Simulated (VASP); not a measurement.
Fe: single point with PBE

Crystal: Fe.

```
CELL_PARAMETERS angstrom
-1.36970 1.36970 1.36970
1.36970 -1.36970 1.36970
1.36970 1.36970 -1.36970
ATOMIC_POSITIONS crystal
Fe 0.00000 0.00000 0.00000
```

This cell differs from its parent crystal: volume scaled by 0.980.

```
Program             : VASP 6.6.1
Task                : single point
Functional          : PBE
Potentials or basis : VASP PAW PBE potentials, release 64 (Fe_sv)
Cutoff              : 600 eV
k mesh              : 22 × 22 × 22
Occupations         : gaussian, width 0.05 eV
Spin                : no spin polarisation
```

```yaml
Pressure: 1.6 GPa
Band_gap_on_the_k_mesh: zero (band 8 reaches 15.01 eV, above the bottom of band 9 at 12.81 eV)
```

Levels at points of the mesh, in eV from the Fermi level:
| k point | band 5 | band 6 | band 7 | band 8 | band 9 | band 10 | band 11 | band 12 |
| --- | --- | --- | --- | --- | --- | --- | --- | --- |
| (0.00, 0.00, 0.00) | -9.11 | -1.86 | -1.86 | -1.86 | -0.06 | -0.06 | 25.16 | 25.16 |
| (0.50, 0.00, 0.00) | -5.09 | -3.22 | -0.08 | 0.21 | 0.37 | 1.40 | 8.73 | 18.79 |
| (0.50, 0.50, 0.50) | -4.85 | -4.85 | 1.07 | 1.07 | 1.07 | 10.58 | 10.58 | 10.58 |

Wall time 33 s on 1 thread of Intel(R) Xeon(R) Platinum 8488C (Sapphire Rapids), with other jobs on the host, peak memory 0.16 GiB.

Caveat: the run has no spin polarisation. Spin polarisation is off, so any magnetic state and its effect on volume and gap are missing.
